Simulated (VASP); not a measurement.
# SnGe2Te3 (P3m1) in VASP: single point with PBE

Aim: the single point of SnGe2Te3 with PBE.

All numbers are computed with VASP 6.6.1; they aren't measurements. Logs are shortened: lines on timing, memory, paths and dates and some standing lists are left out, and cuts for length are marked.

### Step 1. The cell of the first run

The structure is trigonal, space group P3m1 (No. 156). The conventional cell has a = 4.319 Å, b = 4.319 Å, c = 11.049 Å, α = 90.00°, β = 90.00°, γ = 120.00°. Within 4.0 Å of Sn (site symmetry 3m) lie 6 Te at 3.03 to 3.40 Å. Ge (site symmetry 3m) has 6 Te at 2.89 to 3.23 Å within 3.8 Å. Within 3.8 Å of Ge (site symmetry 3m) lie 6 Te at 2.89 to 3.22 Å. Te (site symmetry 3m) has 3 Sn at 3.03 Å and 3 Ge at 3.22 Å within 4.0 Å. Within 3.8 Å of Te (site symmetry 3m) lie 3 Ge at 2.89 Å and 3 Sn at 3.40 Å. Te (site symmetry 3m) has 6 Ge at 2.89 to 3.23 Å within 3.8 Å.

### Step 2. Single point, PBE

The input, INCAR:

```
PREC = Accurate
ENCUT = 520
EDIFF = 1E-6
ISMEAR = 0
SIGMA = 0.02
LREAL = False
LASPH = True
NELM = 100
ALGO = Normal
ISIF = 2
LWAVE = False
LCHARG = True
GGA = PE
LELF = True
LVHAR = True
NBANDS = 39
```

The input, KPOINTS:

```
regular mesh
0
Gamma
  12 12 4
```

The input, POSCAR:

```
SnGe2Te3
1.0
    4.3189498229      0.0000000000      0.0000000000
   -2.1594749115      3.7403202643      0.0000000000
    0.0000000000      0.0000000000     11.0487192239
Sn Ge Te
1 2 3
Direct
    0.3333333333      0.6666666667      0.3363529626
    0.0000000000      0.0000000000      0.9950742918
    0.6666666667      0.3333333333      0.6769669565
    0.0000000000      0.0000000000      0.4921300080
    0.6666666667      0.3333333333      0.1273686240
    0.3333333333      0.6666666667      0.8091070773
```

Potentials or basis: VASP PAW PBE potentials, release 64 (Sn_d, Ge_d, Te).

On the command line:

```bash
$ cat potpaw_PBE.64/Sn_d/POTCAR potpaw_PBE.64/Ge_d/POTCAR potpaw_PBE.64/Te/POTCAR > POTCAR
$ mpirun -np 1 vasp_std > vasp.out
```

OUTCAR:

```text
PREC = Accurate
   ENCUT = 520
   EDIFF = 1E-6
   ISMEAR = 0
   LREAL = False
   LASPH = True
   NELM = 100
   ISIF = 2
   GGA = PE

 ion  position               nearest neighbor table
   1  0.333  0.667  0.336-   4 3.03   4 3.03   4 3.03   5 3.40   5 3.40   5 3.40
   2  0.000  0.000  0.995-   5 2.89   5 2.89   5 2.89   6 3.23   6 3.23   6 3.23
   3  0.667  0.333  0.677-   6 2.89   6 2.89   6 2.89   4 3.22   4 3.22   4 3.22
   4  0.000  0.000  0.492-   1 3.03   1 3.03   1 3.03   3 3.22   3 3.22   3 3.22
   5  0.667  0.333  0.127-   2 2.89   2 2.89   2 2.89   1 3.40   1 3.40   1 3.40
   6  0.333  0.667  0.809-   3 2.89   3 2.89   3 2.89   2 3.23   2 3.23   2 3.23

  LATTYP: Found a hexagonal cell.
 ALAT       =     4.3189498229
 C/A-ratio  =     2.5581957830

  Lattice vectors:

 A1 = (   4.3189498229,   0.0000000000,   0.0000000000)
 A2 = (  -2.1594749115,   3.7403202643,   0.0000000000)
 A3 = (   0.0000000000,   0.0000000000,  11.0487192239)

Analysis of symmetry for initial positions (statically):
=====================================================================
 Subroutine PRICEL returns:
 Original cell was already a primitive cell.

 Routine SETGRP: Setting up the symmetry group for a
 hexagonal supercell.

 Subroutine GETGRP returns: Found  6 space group operations
 (whereof  6 operations were pure point group operations)
 out of a pool of 24 trial point group operations.

The static configuration has the point symmetry C_3v.

Analysis of symmetry for dynamics (positions and initial velocities):
=====================================================================
 Subroutine PRICEL returns:
 Original cell was already a primitive cell.

 Routine SETGRP: Setting up the symmetry group for a
 hexagonal supercell.

 Subroutine GETGRP returns: Found  6 space group operations
 (whereof  6 operations were pure point group operations)
 out of a pool of 24 trial point group operations.

The dynamic configuration has the point symmetry C_3v.

 Subroutine INISYM returns: Found  6 space group operations
 (whereof  6 operations are pure point group operations),
 and found     1 'primitive' translations

----------------------------------------------------------------------------------------

                                     Primitive cell

  volume of cell :     178.4838

  direct lattice vectors                    reciprocal lattice vectors
[... 97 lines left out ...]
   EDIFFG = 0.1E-04   stopping-criterion for IOM
   NSW    =      0    number of steps for IOM
   IBRION =     -1    ionic relax: 0-MD 1-quasi-New 2-CG
   NFREE  =      0    steps in history (QN), initial steepest desc. (CG)
   ISIF   =      2    stress and relaxation
   ISYM   =      2    0-nonsym 1-usesym 2-fastsym
   POTIM  = 0.5000    time-step for ionic-motion
   TEBEG  =    0.0;   TEEND  =   0.0 temperature during run
   PSTRESS=    0.0 pullay stress
   NELECT =      60.0000    total number of electrons
   NUPDOWN=      -1.0000    fix difference up-down
   EMIN   =  10.00;   EMAX   =-10.00  energy-range for DOS
   EFERMI =   0.00;   METHOD = LEGACY
   ISMEAR =     0;   SIGMA  =   0.02  broadening in eV -4-tet -1-fermi 0-gaus
   EFERMI_NEDOS =   21; number of points for ismear=-14 and -15
   IALGO  =     38    algorithm
   IMIX   =      4    mixing-type and parameters
     AMIX     =   0.40;   BMIX     =  1.00
     AMIX_MAG =   1.60;   BMIX_MAG =  1.00
  volume/ion in A,a.u.               =      29.75       200.74
  Fermi-wavevector in a.u.,A,eV,Ry     =   1.138306  2.151086 17.629615  1.295740
  Thomas-Fermi vector in A             =   2.275010
   LORBIT       =      0    0 simple, 1 ext, 2 COOP (PROOUT), +10 PAW based schemes
   GGA     = PE    functional components
   LHFCALC =     F    Hartree Fock is set to
   AEXX    =    0.0000 exact exchange contribution
   IVDW    =     0    specifies the selected vdW correction
   LEPSILON=     F    determine dielectric tensor
   LRPA    =     F    only Hartree local field effects (RPA)
 non-spin polarized calculation
 Gauss-broadening in eV      SIGMA  =   0.02
  energy-cutoff  :      520.00
  volume of cell :      178.48
 maximum number of plane-waves:      4827
   NGX = 17   NGY = 17   NGZ = 41

 number of electron      60.0000002 magnetization

 Free energy of the ion-electron system (eV)
  ---------------------------------------------------
  ext. energy  EPLUGINS =         0.00000000
  ---------------------------------------------------
  free energy    TOTEN  =       -23.18941568 eV

  energy without entropy =      -23.18941568  energy(sigma->0) =      -23.18941568

 E-fermi :   5.8789     XC(G=0):  -9.4661

 val. band max:        5.7041058596   @ k =   0.1667   0.0000   0.2500
 cond. band min:       6.2196584743   @ k =   0.5000  -0.0000   0.5000
 fundamental gap:      0.5155526147
 Fermi energy:         5.8789074572

 k-point     1 :       0.0000    0.0000    0.0000
  band No.  band energies     occupation
      1     -19.1013      2.00000
      2     -19.1013      2.00000
      3     -19.0942      2.00000
      4     -19.0942      2.00000
      5     -19.0925      2.00000
      6     -19.0822      2.00000
[... 997 lines left out ...]
     38       9.0585      0.00000
     39       9.4075      0.00000

 [... further k-points ...]

------------------------ aborting loop because EDIFF is reached ----------------------------------------

  FORCE on cell =-STRESS in cart. coord.  units (eV):
  Direction    XX          YY          ZZ          XY          YZ          ZX
  --------------------------------------------------------------------------------------
  -------------------------------------------------------------------------------------
  Total       -0.0217360     -0.0217360     -0.0285514      0.0000000      0.0000000      0.0000000
  in kB       -0.1951156     -0.1951156     -0.2562945      0.0000000      0.0000000      0.0000000
  external PRESSURE =      -0.2155085 kB  Pullay stress =       0.0000000 kB

 VOLUME and BASIS-vectors are now :
 -----------------------------------------------------------------------------
  energy-cutoff  :      520.00
  volume of cell :      178.48
      direct lattice vectors                 reciprocal lattice vectors
     4.318949823  0.000000000  0.000000000     0.231537768  0.133678392  0.000000000
    -2.159474911  3.740320264  0.000000000     0.000000000  0.267356785  0.000000000
     0.000000000  0.000000000 11.048719224     0.000000000  0.000000000  0.090508228

 POSITION                                       TOTAL-FORCE (eV/Angst)
 -----------------------------------------------------------------------------------
     -0.00000      2.49355      3.71627         0.000000      0.000000     -0.013393
      0.00000      0.00000     10.99430         0.000000      0.000000     -0.003922
      2.15947      1.24677      7.47962        -0.000000      0.000000     -0.010088
      0.00000      0.00000      5.43741         0.000000     -0.000000      0.009756
      2.15947      1.24677      1.40726         0.000000     -0.000000      0.005485
     -0.00000      2.49355      8.93960         0.000000      0.000000      0.012163
 -----------------------------------------------------------------------------------
    total drift:                               -0.000003      0.000002      0.001097

  FREE ENERGIE OF THE ION-ELECTRON SYSTEM (eV)
  ---------------------------------------------------
  free  energy   TOTEN  =       -23.1894156799 eV

  energy  without entropy=      -23.1894156799  energy(sigma->0) =      -23.18941568
```

stdout:

```text
POSCAR found type information on POSCAR SnGeTe
 POSCAR found :  3 types and       6 ions
 scaLAPACK will be used
 LDA part: xc-table for (Slater+PW92), standard interpolation
 POSCAR, INCAR and KPOINTS ok, starting setup
 FFT: planning ... GRIDC
 FFT: planning ... GRID_SOFT
 FFT: planning ... GRID
 WAVECAR not read
 entering main loop
```

It used 500 s of CPU time on 1 thread of Intel Xeon 8481C, with other jobs on the host.

What came out:

```
Free energy            : -23.1894 eV
Pressure               : 0.0 GPa
Largest force          : 0.013 eV/Å
Band gap on the k mesh : 0.52 eV (least direct gap 0.63 eV)
```

Forces on the atoms (eV/Å):
```
Sn   0.000  0.000 -0.013
Ge   0.000  0.000 -0.004
Ge   0.000  0.000 -0.010
Te   0.000  0.000  0.010
Te   0.000  0.000  0.005
Te   0.000  0.000  0.012
```

Levels at points of the mesh, in eV from the valence-band top:
```
           k point  band 26  band 27  band 28  band 29  band 30  band 31  band 32  band 33  band 34  band 35
(0.00, 0.00, 0.00)    -1.52    -1.31    -1.31    -0.78    -0.17     1.19     1.19     1.50     1.61     1.61
(0.50, 0.00, 0.00)    -2.83    -2.35    -2.07    -1.56    -1.41     1.87     1.91     2.04     2.14     2.44
(0.00, 0.00, 0.50)    -1.45    -1.26    -1.26    -0.92    -0.14     0.85     0.85     1.13     2.34     2.47
(0.50, 0.00, 0.50)    -2.82    -2.60    -1.60    -1.55    -0.11     0.52     0.72     1.05     2.81     2.98
```

Caveat: spin-orbit coupling is left out, which moves the levels of the heavy elements.
